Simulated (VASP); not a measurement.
Here is a VASP 6.6.1 calculation.

File INCAR:

```
SYSTEM = AlP
ALGO = Normal
DIPOL = 0.5 0.5 0.500
EDIFF = 1E-6
ENCUT = 400
GGA = CA
GGA_COMPAT = .FALSE.
IDIPOL = 3
ISIF = 2
ISMEAR = 0
LASPH = .TRUE.
LCHARG = .FALSE.
LDIPOL = .TRUE.
LREAL = .FALSE.
LWAVE = .FALSE.
NBANDS = 11
NELM = 120
NELMDL = -8
PREC = Accurate
SIGMA = 0.02
```

KPOINTS

```
k-points
0
G
  9 9 1
  0 0 0
```

POSCAR

```
AlP
1.0
    3.8390000000      0.0000000000      0.0000000000
   -1.9195000000      3.3246715251      0.0000000000
    0.0000000000      0.0000000000     28.0000000000
Al P
1 1
Direct
    0.3333333333      0.6666666667      0.5000000000
    0.6666666667      0.3333333333      0.5000000000
```

Potentials or basis: VASP PAW LDA potentials, release 64 (Al, P).

Launch:

```console
$ cat potpaw_LDA.64/Al/POTCAR potpaw_LDA.64/P/POTCAR > POTCAR
$ mpirun -np 1 vasp_std > vasp.out
```

Task: What does it give for the band gap on the k mesh?

Result: 2.43 eV (least direct gap 2.65 eV).

The LDA single point behind this (2 atoms in its input) took 1.8 min of wall time on one MPI rank of Intel Xeon 8259CL. The host was shared with other jobs.
